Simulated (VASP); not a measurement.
# Si4N5 (a cell with a defect) in VASP: further runs

Runs on Si4N5 (a cell with a defect). Level: PBE. Tasks: single point.

Program: VASP 6.6.1. These are calculated values, not measurements. Logs are shortened: lines on timing, memory, paths and dates and some standing lists are left out, and cuts for length are marked.

## (1) The cell of the first run

The cell holds a defect, 27 atoms: a = 7.664 Å, b = 7.664 Å, c = 5.853 Å, α = 90.00°, β = 90.00°, γ = 120.00°.

## (2) Single point, PBE

File INCAR:

```
SYSTEM = Si4N5
  PREC = Accurate
  ENCUT = 520
  EDIFF = 1E-6
  ISMEAR = -1
  SIGMA = 0.01
  LREAL = .False.
  LASPH = .True.
  NELM = 120
  ALGO = Normal
  ISIF = 2
  LWAVE = .False.
  LCHARG = .False.
  GGA = PE
  NBANDS = 80
  NELECT = 120.0
  GGA_COMPAT = .False.
```

File KPOINTS:

```
regular mesh
0
Gamma
  1 1 1
  0 0 0
```

File POSCAR:

```
Si4N5
1.0
    7.6639217100      0.0000000000      0.0000000000
   -3.8319608600      6.6371509000      0.0000000000
    0.0000000000      0.0000000000      5.8525451500
Si N
12 15
Direct
    0.2299346498      0.8223542123      0.3743735322
    0.4022520043      0.2266121447      0.1258787384
    0.8265367590      0.5994570652      0.1253083883
    0.1647989948      0.4064014877      0.3743448267
    0.6031134084      0.7745446921      0.3743203929
    0.7677794051      0.1720934204      0.1250442297
    0.2254490452      0.8261879355      0.8743348182
    0.4021920615      0.2266347447      0.6227637560
    0.8265507487      0.5995061827      0.6233370109
    0.1720121311      0.4039421493      0.8743358434
    0.5987078632      0.7732751714      0.8743365269
    0.7677615252      0.1720962831      0.6235871585
    0.3376811808      0.6623739713      0.3743928400
    0.6650799694      0.3346936108      0.1328888509
    0.9692505248      0.6671647318      0.3743043315
    0.2984785256      0.9659313306      0.1278628325
    0.6706386580      0.7042762882      0.1239038711
    0.0311335063      0.3293271515      0.1254654140
    0.7003756744      0.0328375840      0.3743087740
    0.3319357129      0.6683396335      0.8743771930
    0.6650356616      0.3347226895      0.6158313875
    0.9651214096      0.6662069413      0.8743185860
    0.2984066094      0.9659563413      0.6208189611
    0.6706461622      0.7043074763      0.6247374273
    0.3277754801      0.2984319672      0.8743385773
    0.0311056197      0.3293306168      0.6231941671
    0.6988670866      0.0347207715      0.8743074797
```

Potentials or basis: VASP PAW PBE potentials, release 64 (Si, N).

The run is started by

```bash
$ cat potpaw_PBE.64/Si/POTCAR potpaw_PBE.64/N/POTCAR > POTCAR
$ mpirun -np 1 vasp_gam > vasp.out
```

OUTCAR:

```text
SYSTEM = Si4N5
   PREC = Accurate
   ENCUT = 520
   EDIFF = 1E-6
   ISMEAR = -1
   LREAL = .False.
   LASPH = .True.
   NELM = 120
   ISIF = 2
   GGA = PE
   NELECT = 120.0

 ion  position               nearest neighbor table
   1  0.230  0.822  0.374-  23 1.73  16 1.73  15 1.74  13 1.79   7 2.93   7 2.93   4 2.97   9 3.05
                             3 3.05   5 3.06   8 3.06   2 3.06
   2  0.402  0.227  0.126-  16 1.74  14 1.75  25 1.76   8 2.91   8 2.94   6 3.03   7 3.04   1 3.06
                             3 3.07  10 3.09   4 3.14
   3  0.827  0.599  0.125-  22 1.73  15 1.74  17 1.74  14 1.77   9 2.91   9 2.94   5 3.03   7 3.03
                            11 3.05   1 3.05   2 3.07   6 3.07
   4  0.165  0.406  0.374-  26 1.71  18 1.71  13 1.73  10 2.93  10 2.93   1 2.97  12 3.02   6 3.02
                             5 3.13   8 3.14   2 3.14
   5  0.603  0.775  0.374-  24 1.73  17 1.73  19 1.73  13 1.77  11 2.93  11 2.93   9 3.03   3 3.03
                             6 3.03  12 3.03   1 3.06   4 3.13
   6  0.768  0.172  0.125-  19 1.73  27 1.73  18 1.76  14 1.78  12 2.92  12 2.93   4 3.02   5 3.03
                             2 3.03  11 3.04  10 3.07   3 3.07
   7  0.225  0.826  0.874-  22 1.74  16 1.75  23 1.75  20 1.77   1 2.93   1 2.93   9 3.03   3 3.03
                             2 3.04   8 3.04  10 3.05  11 3.08
   8  0.402  0.227  0.623-  23 1.74  21 1.75  25 1.76   2 2.91   2 2.94  12 3.03   7 3.04   1 3.06
                             9 3.07  10 3.09   4 3.14
   9  0.827  0.600  0.623-  22 1.73  15 1.74  24 1.74  21 1.77   3 2.91   3 2.94   5 3.03   7 3.03
                            11 3.05   1 3.05   8 3.07  12 3.08
  10  0.172  0.404  0.874-  18 1.74  26 1.74  25 1.74  20 1.77   4 2.93   4 2.93   7 3.05   6 3.07
                            12 3.07  11 3.07   8 3.09   2 3.09
  11  0.599  0.773  0.874-  17 1.73  24 1.73  27 1.75  20 1.78   5 2.93   5 2.93   6 3.04  12 3.04
                             9 3.05   3 3.05  10 3.07   7 3.08
  12  0.768  0.172  0.624-  19 1.73  27 1.73  26 1.76  21 1.78   6 2.92   6 2.93   4 3.02   5 3.03
                             8 3.03  11 3.04  10 3.07   9 3.08
  13  0.338  0.662  0.374-   4 1.73   5 1.77   1 1.79
  14  0.665  0.335  0.133-   2 1.75   3 1.77   6 1.78
  15  0.969  0.667  0.374-   3 1.74   9 1.74   1 1.74
  16  0.298  0.966  0.128-   1 1.73   2 1.74   7 1.75
  17  0.671  0.704  0.124-   5 1.73  11 1.73   3 1.74
  18  0.031  0.329  0.125-   4 1.71  10 1.74   6 1.76
  19  0.700  0.033  0.374-   6 1.73  12 1.73   5 1.73
  20  0.332  0.668  0.874-   7 1.77  10 1.77  11 1.78
  21  0.665  0.335  0.616-   8 1.75   9 1.77  12 1.78
  22  0.965  0.666  0.874-   9 1.73   3 1.73   7 1.74
  23  0.298  0.966  0.621-   1 1.73   8 1.74   7 1.75
  24  0.671  0.704  0.625-   5 1.73  11 1.73   9 1.74
  25  0.328  0.298  0.874-  10 1.74   8 1.76   2 1.76
  26  0.031  0.329  0.623-   4 1.71  10 1.74  12 1.76
  27  0.699  0.035  0.874-  12 1.73   6 1.73  11 1.75

  LATTYP: Found a hexagonal cell.
 ALAT       =     7.6639217100
 C/A-ratio  =     0.7636488695

  Lattice vectors:

 A1 = (   7.6639217100,   0.0000000000,   0.0000000000)
 A2 = (  -3.8319608600,   6.6371509000,   0.0000000000)
 A3 = (   0.0000000000,   0.0000000000,   5.8525451500)

Analysis of symmetry for initial positions (statically):
=====================================================================
 Subroutine PRICEL returns:
 Original cell was already a primitive cell.

 Routine SETGRP: Setting up the symmetry group for a
 hexagonal supercell.

 Subroutine GETGRP returns: Found  1 space group operations
 (whereof  1 operations were pure point group operations)
 out of a pool of 24 trial point group operations.

The static configuration has the point symmetry C_1 .

Analysis of symmetry for dynamics (positions and initial velocities):
=====================================================================
 Subroutine PRICEL returns:
 Original cell was already a primitive cell.

 Routine SETGRP: Setting up the symmetry group for a
 hexagonal supercell.

 Subroutine GETGRP returns: Found  1 space group operations
 (whereof  1 operations were pure point group operations)
 out of a pool of 24 trial point group operations.

The dynamic configuration has the point symmetry C_1 .

 Subroutine INISYM returns: Found  1 space group operations
 (whereof  1 operations are pure point group operations),
 and found     1 'primitive' translations

----------------------------------------------------------------------------------------

                                     Primitive cell

  volume of cell :     297.6991

  direct lattice vectors                    reciprocal lattice vectors
     7.663921710  0.000000000  0.000000000     0.130481500  0.075333529  0.000000000
    -3.831960860  6.637150900  0.000000000     0.000000000  0.150667058  0.000000000
     0.000000000  0.000000000  5.852545150     0.000000000  0.000000000  0.170865833

  length of vectors
     7.663921710  7.663921718  5.852545150     0.150667058  0.150667058  0.170865833

  position of ions in fractional coordinates (direct lattice)
     0.229934650  0.822354212  0.374373532
     0.402252004  0.226612145  0.125878738
     0.826536759  0.599457065  0.125308388
     0.164798995  0.406401488  0.374344827
     0.603113408  0.774544692  0.374320393
     0.767779405  0.172093420  0.125044230
[... 19 lines left out ...]
     0.031105620  0.329330617  0.623194167
     0.698867087  0.034720771  0.874307480

  ion indices of the primitive-cell ions
   primitive index   ion index
                 1           1
                 2           2
                 3           3
                 4           4
                 5           5
                 6           6
[... 19 lines left out ...]
                26          26
                27          27

----------------------------------------------------------------------------------------

 KPOINTS: regular mesh

Automatic generation of k-mesh.
 Grid dimensions read from file:
 generate k-points for:    1    1    1

 Generating k-lattice:

  Cartesian coordinates                     Fractional coordinates (reciprocal lattice)
     0.130481500  0.075333529  0.000000000     1.000000000 -0.000000000  0.000000000
     0.000000000  0.150667058  0.000000000     0.000000000  1.000000000  0.000000000
     0.000000000  0.000000000  0.170865833     0.000000000  0.000000000  1.000000000

  Length of vectors
     0.150667058  0.150667058  0.170865833

  Shift w.r.t. Gamma in fractional coordinates (k-lattice)
     0.000000000  0.000000000  0.000000000

 Subroutine IBZKPT returns following result:
 ===========================================

 Found      1 irreducible k-points:

 Following reciprocal coordinates:
            Coordinates               Weight
  0.000000  0.000000  0.000000      1.000000
   k-points           NKPTS =      1   k-points in BZ     NKDIM =      1   number of bands    NBANDS=     80
   number of dos      NEDOS =    301   number of ions     NIONS =     27
   total plane-waves  NPLWV = 172800
   dimension x,y,z NGX =    60 NGY =   60 NGZ =   48
   dimension x,y,z NGXF=   120 NGYF=  120 NGZF=   96
   ions per type =              12  15
   NGX,Y,Z   is equivalent  to a cutoff of  13.02, 13.02, 13.63 a.u.
   NGXF,Y,Z  is equivalent  to a cutoff of  26.03, 26.03, 27.27 a.u.
 SYSTEM =  Si4N5
   PREC   = accura    normal or accurate (medium, high low for compatibility)
   ISTART =      0    job   : 0-new  1-cont  2-samecut
   ICHARG =      2    charge: 1-file 2-atom 10-const
   ISPIN  =      1    spin polarized calculation?
   LNONCOLLINEAR =      F non collinear calculations
   LSORBIT =      F    spin-orbit coupling
   LASPH  =      T    aspherical Exc in radial PAW
   ENCUT  =  520.0 eV  38.22 Ry    6.18 a.u.  14.25 14.25 10.88*2*pi/ulx,y,z
   NELM   =    120;   NELMIN=  2; NELMDL= -5     # of ELM steps
   EDIFF  = 0.1E-05   stopping-criterion for ELM
   LREAL  =      F    real-space projection
   EDIFFG = 0.1E-04   stopping-criterion for IOM
   NSW    =      0    number of steps for IOM
   IBRION =     -1    ionic relax: 0-MD 1-quasi-New 2-CG
   NFREE  =      0    steps in history (QN), initial steepest desc. (CG)
   ISIF   =      2    stress and relaxation
   ISYM   =      2    0-nonsym 1-usesym 2-fastsym
   POTIM  = 0.5000    time-step for ionic-motion
   TEBEG  =    0.0;   TEEND  =   0.0 temperature during run
   PSTRESS=    0.0 pullay stress
   NELECT =     120.0000    total number of electrons
   NUPDOWN=      -1.0000    fix difference up-down
   EMIN   =  10.00;   EMAX   =-10.00  energy-range for DOS
   EFERMI =   0.00;   METHOD = LEGACY
   ISMEAR =    -1;   SIGMA  =   0.01  broadening in eV -4-tet -1-fermi 0-gaus
   EFERMI_NEDOS =   21; number of points for ismear=-14 and -15
   IALGO  =     38    algorithm
   IMIX   =      4    mixing-type and parameters
     AMIX     =   0.40;   BMIX     =  1.00
     AMIX_MAG =   1.60;   BMIX_MAG =  1.00
  volume/ion in A,a.u.               =      11.03        74.41
  Fermi-wavevector in a.u.,A,eV,Ry     =   1.209324  2.285291 19.898044  1.462465
  Thomas-Fermi vector in A             =   2.344905
   LORBIT       =      0    0 simple, 1 ext, 2 COOP (PROOUT), +10 PAW based schemes
   GGA     = PE    functional components
   LHFCALC =     F    Hartree Fock is set to
   AEXX    =    0.0000 exact exchange contribution
   IVDW    =     0    specifies the selected vdW correction
   LEPSILON=     F    determine dielectric tensor
   LRPA    =     F    only Hartree local field effects (RPA)
 non-spin polarized calculation
  energy-cutoff  :      520.00
  volume of cell :      297.70
 maximum number of plane-waves:      3992
 NGX is ok and might be reduce to    60

 number of electron     119.9999990 magnetization

 Free energy of the ion-electron system (eV)
  ---------------------------------------------------
  ext. energy  EPLUGINS =         0.00000000
  ---------------------------------------------------
  free energy    TOTEN  =      -232.68197520 eV

  energy without entropy =     -232.65459110  energy(sigma->0) =     -232.66828315

 E-fermi :   5.8267     XC(G=0): -10.4279

 val. band max:        5.8240526743   @ k =   0.0000   0.0000   0.0000
 cond. band min:       5.8293041686   @ k =   0.0000   0.0000   0.0000
 fundamental gap:      0.0052514943
 Fermi energy:         5.8266784214

 k-point     1 :       0.0000    0.0000    0.0000
  band No.  band energies     occupation
      1     -11.6157      2.00000
      2     -10.3381      2.00000
      3     -10.1352      2.00000
      4      -9.7546      2.00000
      5      -9.5503      2.00000
      6      -9.4737      2.00000
[... 64 lines left out ...]
     71      11.5015      0.00000
     72      11.6873      0.00000
 [bands above 72 left out]

------------------------ aborting loop because EDIFF is reached ----------------------------------------

  FORCE on cell =-STRESS in cart. coord.  units (eV):
  Direction    XX          YY          ZZ          XY          YZ          ZX
  --------------------------------------------------------------------------------------
  -------------------------------------------------------------------------------------
  Total      -39.3155125    -35.7598183    -21.3902463      0.8821799      0.0040645     -0.0114738
  in kB     -211.5909065   -192.4546291   -115.1194867      4.7477759      0.0218747     -0.0617503
  external PRESSURE =    -173.0550074 kB  Pullay stress =       0.0000000 kB

 VOLUME and BASIS-vectors are now :
 -----------------------------------------------------------------------------
  energy-cutoff  :      520.00
  volume of cell :      297.70
      direct lattice vectors                 reciprocal lattice vectors
     7.663921710  0.000000000  0.000000000     0.130481500  0.075333529  0.000000000
    -3.831960860  6.637150900  0.000000000     0.000000000  0.150667058  0.000000000
     0.000000000  0.000000000  5.852545150     0.000000000  0.000000000  0.170865833

 POSITION                                       TOTAL-FORCE (eV/Angst)
 -----------------------------------------------------------------------------------
     -1.38903      5.45809      2.19104         0.000674     -0.001362     -0.002981
      2.21446      1.50406      0.73671         0.009706     -0.006180     -0.013340
      4.03742      3.97869      0.73337         0.002329     -0.005368      0.001379
     -0.29431      2.69735      2.19087        -0.018237      0.003619     -0.000552
      1.65419      5.14077      2.19073        -0.007107      0.002943      0.000348
      5.22475      1.14221      0.73183         0.000888      0.003576      0.001667
[... 19 lines left out ...]
     -1.02359      2.18582      3.64727        -0.002300     -0.005598      0.008995
      5.22301      0.23045      5.11692         0.001937     -0.000439      0.001057
 -----------------------------------------------------------------------------------
    total drift:                               -0.000770     -0.000198     -0.000375

  FREE ENERGIE OF THE ION-ELECTRON SYSTEM (eV)
  ---------------------------------------------------
  free  energy   TOTEN  =      -232.6819752035 eV

  energy  without entropy=     -232.6545910952  energy(sigma->0) =     -232.66828315
```

Run time: 85 s. Hardware: 1 thread of Intel Xeon (Emerald Rapids), shared host; peak memory 0.39 GiB.

What came out:

```
Free energy   : -232.6820 eV
Largest force : 0.019 eV/Å
```

Forces in eV/Å, atoms in the order of the input:
```
Si   0.001 -0.001 -0.003
Si   0.010 -0.006 -0.013
Si   0.002 -0.005  0.001
Si  -0.018  0.004 -0.001
Si  -0.007  0.003  0.000
Si   0.001  0.004  0.002
Si   0.002  0.007  0.001
Si   0.011 -0.006  0.013
Si   0.002 -0.008 -0.002
Si  -0.001 -0.003  0.000
Si  -0.004  0.001 -0.001
Si  -0.001  0.004 -0.002
N    0.013  0.009 -0.001
N    0.008  0.011  0.002
N   -0.004  0.002  0.002
N   -0.004 -0.010  0.003
N    0.002 -0.001  0.002
N   -0.003 -0.006 -0.008
N    0.002  0.001  0.000
N    0.000  0.003 -0.001
N    0.010  0.009 -0.003
N   -0.005 -0.001  0.000
N   -0.003 -0.012 -0.003
N    0.003  0.000 -0.002
N   -0.016  0.009  0.000
N   -0.002 -0.006  0.009
N    0.002  0.000  0.001
```

Levels at points of the mesh, in eV from the Fermi level:
| k point | band 56 | band 57 | band 58 | band 59 | band 60 | band 61 | band 62 | band 63 | band 64 | band 65 |
| --- | --- | --- | --- | --- | --- | --- | --- | --- | --- | --- |
| (0.00, 0.00, 0.00) | -0.83 | -0.82 | -0.60 | -0.22 | 0.00 | 0.00 | 3.16 | 3.90 | 4.83 | 5.04 |

Caveat: the k points lie up to 1.07 Å⁻¹ apart, too coarse for converged energies, forces and pressures; the cell carries a net charge on a neutralising background, which shifts energy and pressure; the cell is charged against a uniform background, so pressure and absolute levels hang on convention.

## (3) Single point, PBE

File INCAR:

```
  PREC = Accurate
  ENCUT = 520
  EDIFF = 1E-6
  ISMEAR = -1
  SIGMA = 0.01
  LREAL = False
  LASPH = True
  NELM = 120
  ALGO = Normal
  ISIF = 2
  LWAVE = False
  LCHARG = False
  GGA = PE
  NBANDS = 80
  NELECT = 120.0
  GGA_COMPAT = False
```

File KPOINTS:

```
regular mesh
0
Gamma
  1 1 1
```

File POSCAR:

```
Si4N5
1.0
    7.6639217100      0.0000000000      0.0000000000
   -3.8319608600      6.6371509000      0.0000000000
    0.0000000000      0.0000000000      5.8525451500
Si N
12 15
Direct
    0.2266500867      0.8243008306      0.3721809818
    0.4062377069      0.2412884721      0.1239081428
    0.8222901175      0.5923202680      0.1238481689
    0.1720873495      0.4042157607      0.3732073729
    0.5994799503      0.7728626450      0.3729148506
    0.7745812594      0.1713452078      0.1239185656
    0.2266026359      0.8243531121      0.8755746207
    0.4039714700      0.2318496330      0.6238940335
    0.8262898538      0.6008025221      0.6238670367
    0.1720773402      0.4041686019      0.8746644184
    0.5995467753      0.7728989558      0.8749150786
    0.7732815691      0.1745217214      0.6238791682
    0.3346999697      0.6694821418      0.3651346457
    0.6622871680      0.3245320217      0.1238300571
    0.9659635482      0.6674303578      0.3703380229
    0.3292992212      1.2980626974      0.3727526989
    0.6672351932      0.6979401357      0.1239445372
    0.0328479178      0.3323251246      0.1239594025
    0.7041398627      0.0335503898      0.3743362834
    0.3346998123      0.6695859514      0.8824791382
    0.6684327277      0.3364598807      0.6237069354
    0.9659311964      0.6674645592      0.8774288567
    0.2985661329      0.9705543986      0.6239116327
    0.6661951166      0.7010098264      0.6239305988
    0.3293103297      0.2980676543      0.8750681744
    0.0347254716      0.3357308028      0.6239490523
    0.7042256183      0.0335888099      0.8735013347
```

Potentials or basis: VASP PAW PBE potentials, release 64 (Si, N).

The run is started by

```bash
$ cat potpaw_PBE.64/Si/POTCAR potpaw_PBE.64/N/POTCAR > POTCAR
$ mpirun -np 1 vasp_gam > vasp.out
```

Wall time 95 s (1 thread of Intel Xeon 8481C, shared host); peak memory 0.39 GiB.

Results (log left out):

| Property | Result |
| --- | --- |
| Free energy | -232.6819 eV |
| Largest force | 0.036 eV/Å |

Forces in eV/Å, atoms in the order of the input:
```
Si   0.014 -0.017  0.029
Si   0.015  0.028  0.000
Si   0.002 -0.020  0.002
Si   0.010  0.011 -0.004
Si  -0.020 -0.010  0.002
Si  -0.023  0.015  0.000
Si   0.015 -0.018 -0.027
Si   0.015  0.007 -0.002
Si   0.003 -0.024 -0.001
Si   0.007  0.019  0.005
Si  -0.025 -0.010 -0.001
Si  -0.021  0.011  0.003
N    0.009  0.004  0.004
N    0.013 -0.002  0.000
N   -0.009 -0.001 -0.006
N   -0.008 -0.001  0.015
N    0.005  0.001 -0.002
N   -0.003 -0.004 -0.002
N    0.006 -0.001  0.000
N    0.014 -0.004 -0.002
N    0.000 -0.006  0.003
N   -0.008 -0.001  0.005
N   -0.005  0.018 -0.003
N   -0.005  0.005 -0.002
N   -0.007  0.000 -0.012
N    0.001  0.001 -0.002
N    0.006  0.000 -0.003
```

Levels at points of the mesh, in eV from the Fermi level:
```csv
k point,band 58,band 59,band 60,band 61,band 62,band 63
"(0.00, 0.00, 0.00)",-0.60,-0.22,0.00,0.00,3.16,3.89
```

Caveat: the k points lie up to 1.07 Å⁻¹ apart, too coarse for converged energies, forces and pressures; the cell carries a net charge on a neutralising background, which shifts energy and pressure; the cell is charged against a uniform background, so pressure and absolute levels hang on convention.
